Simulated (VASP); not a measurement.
Wanted: the native input for a VASP 6.6.1 run.

* Task: relaxation of cell and atoms
* Functional: PBE
* Potentials or basis: VASP PAW PBE potentials, release 64 (In_d, Sb)
* Cutoff: 600 eV
* k mesh: 6 × 6 × 4
* Occupations: gaussian, width 0.1 eV
* Spin: no spin polarisation
* Dipole correction: no
* Further INCAR settings: ALGO = Fast; EDIFF = 1e-06; IBRION = 2; EDIFFG = -0.04; NSW = 90; ISIF = 3

The structure of In3Sb lies in POSCAR:

```
In3Sb
1.0
    5.5400021100      0.0000000000      0.0000000000
   -2.7700010500      4.7977825600      0.0000000000
    0.0000000000      0.0000000000      4.4330934200
In Sb
3 1
Direct
    0.3333333300      0.6666666700      0.0000000000
    0.6666666700      0.3333333300      0.0000000000
    0.0000000000      0.0000000000      0.0000000000
    0.0000000000      0.0000000000      0.5000000000
```

The cell was built from a structure type or drawn by symmetry, and may not be a known phase.

The input as run:

INCAR

```
SYSTEM = In3Sb
ALGO     = Fast           ! electronic algorithm
EDIFF    = 1E-6           ! SCF threshold, eV
EDIFFG   = -0.04          ! ionic threshold
ENCUT    = 600            ! plane-wave cutoff, eV
GGA      = PE             ! functional
IBRION   = 2              ! ionic algorithm
ISIF     = 3              ! what is computed and relaxed
ISMEAR   = 0              ! smearing method
LASPH    = .True.         ! aspherical terms in the spheres
LCHARG   = .False.        ! write CHGCAR
LREAL    = .False.        ! projectors in reciprocal space
LWAVE    = .False.        ! write WAVECAR
NELM     = 100            ! most SCF steps
NSW      = 90             ! ionic steps
PREC     = Accurate       ! precision mode
SIGMA    = 0.1            ! smearing width, eV
```

KPOINTS

```
k-points
0
Gamma
  6 6 4
  0 0 0
```

Potentials or basis: VASP PAW PBE potentials, release 64 (In_d, Sb).

The run is started by

```bash
$ cat potpaw_PBE.64/In_d/POTCAR potpaw_PBE.64/Sb/POTCAR > POTCAR
$ mpirun -np 1 vasp_std > vasp.out
```

Results of the run:

The relaxed volume is 38.53 Å³/atom. The relaxed cell is a = 5.573 Å, b = 5.573 Å, c = 5.729 Å, α = 90.00°, β = 90.00°, γ = 120.00° and the space group after relaxing (to 0.1 Å) is P6/mmm (No. 191). The energy gained by relaxing is 1000.4 meV/atom and the ionic steps are 12. The pressure after relaxing is 0.0 GPa and the band gap on the k mesh is zero (bands 22 and 23 overlap by 0.85 eV).

Caveat: the volume moved by over 15 % at a fixed basis, so the end points are rough; spin-orbit coupling is left out, which moves the levels of the heavy elements.

Wall time 8.6 min on 1 thread of Intel(R) Xeon(R) 6975P-C (Granite Rapids) (shared host), peak memory 0.33 GiB.
